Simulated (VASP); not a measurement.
Here is a VASP 6.6.1 calculation.

Contents of INCAR:

```
SYSTEM = GaP
PREC = Accurate
ENCUT = 400
EDIFF = 1E-6
ISMEAR = 0
SIGMA = 0.05
LREAL = .FALSE.
LASPH = .TRUE.
NELM = 120
ALGO = Normal
ISIF = 2
LWAVE = .FALSE.
LCHARG = .TRUE.
LDIPOL = .TRUE.
IDIPOL = 3
DIPOL = 0.5 0.5 0.409
GGA = PE
IVDW = 12
LELF = .TRUE.
LVHAR = .TRUE.
LVACPOTAV = .TRUE.
NBANDS = 26
GGA_COMPAT = .FALSE.
NELMDL = -8
```

The input KPOINTS:

```
regular mesh
0
G
  9 9 1
  0 0 0
```

File POSCAR:

```
GaP
1.0
    3.8812079030      0.0000000000      0.0000000000
   -1.9406039515      3.3612246414      0.0000000000
    0.0000000000      0.0000000000     18.2936108563
Ga P
2 2
Direct
    0.3333333333      0.6666666667      0.2676784516
    0.6666666667      0.3333333333      0.5714350731
    0.6666666667      0.3333333333      0.2459875218
    1.0000000000      0.0000000000      0.5497441433
```

Potentials or basis: VASP PAW PBE potentials, release 64 (Ga_d, P).

Command:

```console
$ cat potpaw_PBE.64/Ga_d/POTCAR potpaw_PBE.64/P/POTCAR > POTCAR
$ mpirun -np 1 vasp_std > vasp.out
```

**Question.** What does it give for the largest force?

**Answer.** 0.035 eV/Å.

**Question.** Estimate the dispersion energy per atom.

**Answer.** -0.146 eV.

**Question.** What does it give for the band gap on the k mesh?

**Answer.** 0.99 eV (least direct gap 1.41 eV).

Forces on the atoms (eV/Å):
```
Ga   0.000  0.000  0.035
Ga   0.000  0.000 -0.021
P    0.000  0.000  0.017
P    0.000  0.000 -0.032
```

Caveat: the cell differs from its parent crystal (layers slid over each other).

The PBE+D3(BJ) single point behind this (4 atoms in its input) took 88 s on one MPI rank of AMD EPYC 7R43 (Zen 3). The host was shared, so the time is rough.
